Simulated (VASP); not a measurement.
# BiTe (I4mm) in VASP: single point with PBE

Aim: the single point of BiTe with PBE.

All numbers are computed with VASP 6.6.1; they aren't measurements. Logs are shortened: lines on timing, memory, paths and dates and some standing lists are left out, and cuts for length are marked.

**1. The cell of the first run**

It takes space group I4mm (No. 107, tetragonal). The conventional cell has a = 4.575 Å, b = 4.575 Å, c = 6.470 Å, α = 90.00°, β = 90.00°, γ = 90.00°. Bi (site symmetry 4mm) has 6 Te at 3.14 to 3.33 Å within 4.1 Å. Within 4.1 Å of Te (site symmetry 4mm) lie 6 Bi at 3.14 to 3.33 Å.

**2. Single point, PBE**

File INCAR:

```
  ALGO = Normal
  EDIFF = 1E-6
  ENCUT = 500
  GGA = PE
  GGA_COMPAT = False
  ISIF = 2
  ISMEAR = 0
  LASPH = True
  LCHARG = False
  LREAL = False
  LWAVE = False
  NBANDS = 18
  NELM = 120
  PREC = Accurate
  SIGMA = 0.02
```

File KPOINTS:

```
k-points
0
Gamma
  11 11 11
```

File POSCAR:

```
BiTe
1.0
    0.0000000000      3.2350000000      3.2350000000
    3.2350000000      0.0000000000      3.2350000000
    3.2350000000      3.2350000000      0.0000000000
Bi Te
1 1
Direct
    0.0154559505      0.0154559505     -0.0154559505
    0.5000000000      0.5000000000      0.5000000000
```

Potentials or basis: VASP PAW PBE potentials, release 64 (Bi_d, Te).

Launch:

```
$ cat potpaw_PBE.64/Bi_d/POTCAR potpaw_PBE.64/Te/POTCAR > POTCAR
$ mpirun -np 1 vasp_std > vasp.out
```

OUTCAR:

```text
EDIFF = 1E-6
   ENCUT = 500
   GGA = PE
   ISIF = 2
   ISMEAR = 0
   LASPH = True
   LREAL = False
   NELM = 120
   PREC = Accurate

 ion  position               nearest neighbor table
   1  0.015  0.015  0.985-   2 3.14   2 3.24   2 3.24   2 3.24   2 3.24   2 3.33
   2  0.500  0.500  0.500-   1 3.14   1 3.24   1 3.24   1 3.24   1 3.24   1 3.33

  LATTYP: Found a face centered cubic cell.
 ALAT       =     6.4700000000

  Lattice vectors:

 A1 = (   0.0000000000,   3.2350000000,   3.2350000000)
 A2 = (   3.2350000000,   0.0000000000,   3.2350000000)
 A3 = (   3.2350000000,   3.2350000000,   0.0000000000)

Analysis of symmetry for initial positions (statically):
=====================================================================
 Subroutine PRICEL returns:
 Original cell was already a primitive cell.

 Routine SETGRP: Setting up the symmetry group for a
 face centered cubic supercell.

 Subroutine GETGRP returns: Found  8 space group operations
 (whereof  8 operations were pure point group operations)
 out of a pool of 48 trial point group operations.

The static configuration has the point symmetry C_4v.

Analysis of symmetry for dynamics (positions and initial velocities):
=====================================================================
 Subroutine PRICEL returns:
 Original cell was already a primitive cell.

 Routine SETGRP: Setting up the symmetry group for a
 face centered cubic supercell.

 Subroutine GETGRP returns: Found  8 space group operations
 (whereof  8 operations were pure point group operations)
 out of a pool of 48 trial point group operations.

The dynamic configuration has the point symmetry C_4v.

 Subroutine INISYM returns: Found  8 space group operations
 (whereof  8 operations are pure point group operations),
 and found     1 'primitive' translations

----------------------------------------------------------------------------------------

                                     Primitive cell

  volume of cell :      67.7100

  direct lattice vectors                    reciprocal lattice vectors
     0.000000000  3.235000000  3.235000000    -0.154559505  0.154559505  0.154559505
     3.235000000  0.000000000  3.235000000     0.154559505 -0.154559505  0.154559505
     3.235000000  3.235000000  0.000000000     0.154559505  0.154559505 -0.154559505

  length of vectors
     4.574980874  4.574980874  4.574980874     0.267704916  0.267704916  0.267704916

  position of ions in fractional coordinates (direct lattice)
     0.015455950  0.015455950  0.984544050
     0.500000000  0.500000000  0.500000000

  ion indices of the primitive-cell ions
   primitive index   ion index
                 1           1
                 2           2

----------------------------------------------------------------------------------------

 KPOINTS: k-points

Automatic generation of k-mesh.
 Grid dimensions read from file:
 generate k-points for:   11   11   11

 Generating k-lattice:

  Cartesian coordinates                     Fractional coordinates (reciprocal lattice)
    -0.014050864  0.014050864  0.014050864     0.090909091  0.000000000  0.000000000
     0.014050864 -0.014050864  0.014050864     0.000000000  0.090909091  0.000000000
     0.014050864  0.014050864 -0.014050864     0.000000000  0.000000000  0.090909091

  Length of vectors
     0.024336811  0.024336811  0.024336811

  Shift w.r.t. Gamma in fractional coordinates (k-lattice)
     0.000000000  0.000000000  0.000000000

 Subroutine IBZKPT returns following result:
 ===========================================

 Found    126 irreducible k-points:

 Following reciprocal coordinates:
            Coordinates               Weight
  0.000000  0.000000  0.000000      1.000000
  0.090909  0.000000  0.000000      8.000000
  0.181818  0.000000  0.000000      8.000000
  0.272727  0.000000  0.000000      8.000000
  0.363636  0.000000  0.000000      8.000000
  0.454545  0.000000  0.000000      8.000000
[... 16 lines left out ...]
 -0.181818  0.090909  0.000000      8.000000
  0.000000 -0.181818  0.090909     16.000000
 [... further k-points ...]
   k-points           NKPTS =    126   k-points in BZ     NKDIM =    126   number of bands    NBANDS=     18
   number of dos      NEDOS =    301   number of ions     NIONS =      2
   total plane-waves  NPLWV =  46656
   dimension x,y,z NGX =    36 NGY =   36 NGZ =   36
   dimension x,y,z NGXF=    72 NGYF=   72 NGZF=   72
   ions per type =               1   1
   NGX,Y,Z   is equivalent  to a cutoff of  13.08, 13.08, 13.08 a.u.
   NGXF,Y,Z  is equivalent  to a cutoff of  26.16, 26.16, 26.16 a.u.
 SYSTEM =  unknown system
   PREC   = accura    normal or accurate (medium, high low for compatibility)
   ISTART =      0    job   : 0-new  1-cont  2-samecut
   ICHARG =      2    charge: 1-file 2-atom 10-const
   ISPIN  =      1    spin polarized calculation?
   LNONCOLLINEAR =      F non collinear calculations
   LSORBIT =      F    spin-orbit coupling
   LASPH  =      T    aspherical Exc in radial PAW
   ENCUT  =  500.0 eV  36.75 Ry    6.06 a.u.   8.34  8.34  8.34*2*pi/ulx,y,z
   NELM   =    120;   NELMIN=  2; NELMDL= -5     # of ELM steps
   EDIFF  = 0.1E-05   stopping-criterion for ELM
   LREAL  =      F    real-space projection
   EDIFFG = 0.1E-04   stopping-criterion for IOM
   NSW    =      0    number of steps for IOM
   IBRION =     -1    ionic relax: 0-MD 1-quasi-New 2-CG
   NFREE  =      0    steps in history (QN), initial steepest desc. (CG)
   ISIF   =      2    stress and relaxation
   ISYM   =      2    0-nonsym 1-usesym 2-fastsym
   POTIM  = 0.5000    time-step for ionic-motion
   TEBEG  =    0.0;   TEEND  =   0.0 temperature during run
   PSTRESS=    0.0 pullay stress
   NELECT =      21.0000    total number of electrons
   NUPDOWN=      -1.0000    fix difference up-down
   EMIN   =  10.00;   EMAX   =-10.00  energy-range for DOS
   EFERMI =   0.00;   METHOD = LEGACY
   ISMEAR =     0;   SIGMA  =   0.02  broadening in eV -4-tet -1-fermi 0-gaus
   EFERMI_NEDOS =   21; number of points for ismear=-14 and -15
   IALGO  =     38    algorithm
   IMIX   =      4    mixing-type and parameters
     AMIX     =   0.40;   BMIX     =  1.00
     AMIX_MAG =   1.60;   BMIX_MAG =  1.00
  volume/ion in A,a.u.               =      33.86       228.46
  Fermi-wavevector in a.u.,A,eV,Ry     =   1.108146  2.094092 16.707785  1.227988
  Thomas-Fermi vector in A             =   2.244669
   LORBIT       =      0    0 simple, 1 ext, 2 COOP (PROOUT), +10 PAW based schemes
   GGA     = PE    functional components
   LHFCALC =     F    Hartree Fock is set to
   AEXX    =    0.0000 exact exchange contribution
   IVDW    =     0    specifies the selected vdW correction
   LEPSILON=     F    determine dielectric tensor
   LRPA    =     F    only Hartree local field effects (RPA)
 non-spin polarized calculation
 Gauss-broadening in eV      SIGMA  =   0.02
  energy-cutoff  :      500.00
  volume of cell :       67.71
 maximum number of plane-waves:      1759
 NGX is ok and might be reduce to    36

 number of electron      21.0000000 magnetization

 Free energy of the ion-electron system (eV)
  ---------------------------------------------------
  ext. energy  EPLUGINS =         0.00000000
  ---------------------------------------------------
  free energy    TOTEN  =        -7.16110604 eV

  energy without entropy =       -7.16087822  energy(sigma->0) =       -7.16099213

 E-fermi :   6.6433     XC(G=0):  -9.4341

 val. band max:        6.6419795714   @ k =  -0.2727   0.3636   0.0909
 cond. band min:       6.6637496585   @ k =   0.0909   0.3636   0.1818
 fundamental gap:      0.0217700871
 Fermi energy:         6.6433017630

 k-point     1 :       0.0000    0.0000    0.0000
  band No.  band energies     occupation
      1     -16.5024      2.00000
      2     -16.4990      2.00000
      3     -16.4975      2.00000
      4     -16.4975      2.00000
      5     -16.4959      2.00000
      6      -6.8856      2.00000
[... 10 lines left out ...]
     17      12.7544      0.00000
     18      13.2016      0.00000

 k-point     2 :       0.0909    0.0000    0.0000
  band No.  band energies     occupation
      1     -16.5026      2.00000
      2     -16.4993      2.00000
      3     -16.4973      2.00000
      4     -16.4970      2.00000
      5     -16.4955      2.00000
      6      -6.8118      2.00000
[... 10 lines left out ...]
     17      13.2675      0.00000
     18      13.7287      0.00000

 k-point     3 :       0.1818    0.0000    0.0000
  band No.  band energies     occupation
      1     -16.5035      2.00000
      2     -16.5003      2.00000
      3     -16.4967      2.00000
      4     -16.4955      2.00000
      5     -16.4944      2.00000
      6      -6.5922      2.00000
[... 10 lines left out ...]
     17      14.4412      0.00000
     18      14.7970      0.00000

 k-point     4 :       0.2727    0.0000    0.0000
  band No.  band energies     occupation
      1     -16.5048      2.00000
      2     -16.5017      2.00000
      3     -16.4960      2.00000
      4     -16.4934      2.00000
      5     -16.4926      2.00000
      6      -6.2326      2.00000
[... 375 lines left out ...]
      4     -16.4926      2.00000
      5     -16.4919      2.00000
      6      -6.0247      2.00000
[... 10 lines left out ...]
     17      15.1087      0.00000
     18      16.4446      0.00000

 k-point    23 :      -0.1818    0.0909    0.0000
  band No.  band energies     occupation
      1     -16.5034      2.00000
      2     -16.5013      2.00000
      3     -16.4967      2.00000
      4     -16.4953      2.00000
      5     -16.4927      2.00000
      6      -6.4257      2.00000
[... 10 lines left out ...]
     17      13.9264      0.00000
     18      15.7195      0.00000

 k-point    24 :       0.0000   -0.1818    0.0909
  band No.  band energies     occupation
      1     -16.5044      2.00000
      2     -16.5006      2.00000
      3     -16.4964      2.00000
      4     -16.4943      2.00000
      5     -16.4938      2.00000
      6      -6.4247      2.00000
[... 10 lines left out ...]
     17      13.9286      0.00000
     18      15.7803      0.00000

 [... further k-points ...]

------------------------ aborting loop because EDIFF is reached ----------------------------------------

  FORCE on cell =-STRESS in cart. coord.  units (eV):
  Direction    XX          YY          ZZ          XY          YZ          ZX
  --------------------------------------------------------------------------------------
  -------------------------------------------------------------------------------------
  Total        0.2647282      0.2647282      0.4509717      0.0000000     -0.0000000      0.0000000
  in kB        6.2640901      6.2640901     10.6710478      0.0000000     -0.0000000      0.0000000
  external PRESSURE =       7.7330760 kB  Pullay stress =       0.0000000 kB

 VOLUME and BASIS-vectors are now :
 -----------------------------------------------------------------------------
  energy-cutoff  :      500.00
  volume of cell :       67.71
      direct lattice vectors                 reciprocal lattice vectors
     0.000000000  3.235000000  3.235000000    -0.154559505  0.154559505  0.154559505
     3.235000000  0.000000000  3.235000000     0.154559505 -0.154559505  0.154559505
     3.235000000  3.235000000  0.000000000     0.154559505  0.154559505 -0.154559505

 POSITION                                       TOTAL-FORCE (eV/Angst)
 -----------------------------------------------------------------------------------
      3.23500      3.23500      0.10000         0.000000      0.000000     -0.259154
      3.23500      3.23500      3.23500         0.000000      0.000000      0.259154
 -----------------------------------------------------------------------------------
    total drift:                                0.000000      0.000000      0.000205

  FREE ENERGIE OF THE ION-ELECTRON SYSTEM (eV)
  ---------------------------------------------------
  free  energy   TOTEN  =        -7.1611060358 eV

  energy  without entropy=       -7.1608782232  energy(sigma->0) =       -7.16099213
```

Wall time 96 s (1 thread of Intel Xeon 8481C, shared host); peak memory 0.31 GiB.

What came out:

```yaml
Free_energy: -7.1611 eV
Pressure: 0.8 GPa
Largest_force: 0.259 eV/Å
Band_gap_on_the_k_mesh: zero (an odd number of electrons rules out a gap without spin polarisation)
```

Forces in eV/Å, atoms in the order of the input:
```
Bi   0.000  0.000 -0.259
Te   0.000  0.000  0.259
```

Levels at points of the mesh, in eV from the Fermi level:
```tsv
k point	band 6	band 7	band 8	band 9	band 10	band 11	band 12	band 13	band 14	band 15
(0.00, 0.00, 0.00)	-13.53	-8.12	-2.57	-2.53	-2.53	2.11	2.11	2.18	4.68	4.71
```

Caveat: spin-orbit coupling is left out, which moves the levels of the heavy elements; an odd number of electrons without spin polarisation forces a metal; a magnetic or distorted state may lie lower.

The gap in the log of VASP goes by the Fermi energy; the results here count the filled bands.